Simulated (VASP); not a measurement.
Write the native input for VASP 6.6.1 that does the following.

```
Task                   : single point
Functional             : revPBE
Potentials or basis    : VASP PAW PBE potentials, release 64 (Co)
Cutoff                 : 520 eV
k mesh                 : 12 × 12 × 12
Occupations            : fermi-dirac, width 0.1 eV
Spin                   : no spin polarisation
Dipole correction      : no
Further INCAR settings : ALGO = Normal; EDIFF = 1e-06; NBANDS = 16
```

The structure of Co lies in POSCAR:

```
Co
1.0
    0.0000000000      2.4462239633      2.4462239633
    2.4462239633      0.0000000000      2.4462239633
    2.4462239633      2.4462239633      0.0000000000
Co
2
Direct
    0.1250000000      0.1250000000      0.1250000000
    0.8750000000      0.8750000000      0.8750000000
```

This cell differs from its parent crystal: volume scaled by 0.96.

One way to write it, as run:

INCAR

```
PREC = Accurate
ENCUT = 520
EDIFF = 1E-6
ISMEAR = -1
SIGMA = 0.1
LREAL = False
LASPH = True
NELM = 60
ALGO = Normal
ISIF = 2
LWAVE = False
LCHARG = False
GGA = RE
NBANDS = 16
```

KPOINTS

```
regular mesh
0
Gamma
  12 12 12
```

Potentials or basis: VASP PAW PBE potentials, release 64 (Co).

Launch:

```bash
$ cat potpaw_PBE.64/Co/POTCAR > POTCAR
$ mpirun -np 1 vasp_std > vasp.out
```

It gave:

* Pressure: 4.3 GPa
* Band gap on the k mesh: zero (band 9 reaches 7.09 eV, above the bottom of band 10 at 6.34 eV)

Caveat: the PAW data sets were made with another functional, which shifts forces and pressure a little; the run has no spin polarisation.

Wall time 24 s on 1 thread of AMD EPYC 9R45 96-Core Processor (Zen 5), on a shared host, peak memory 0.14 GiB.
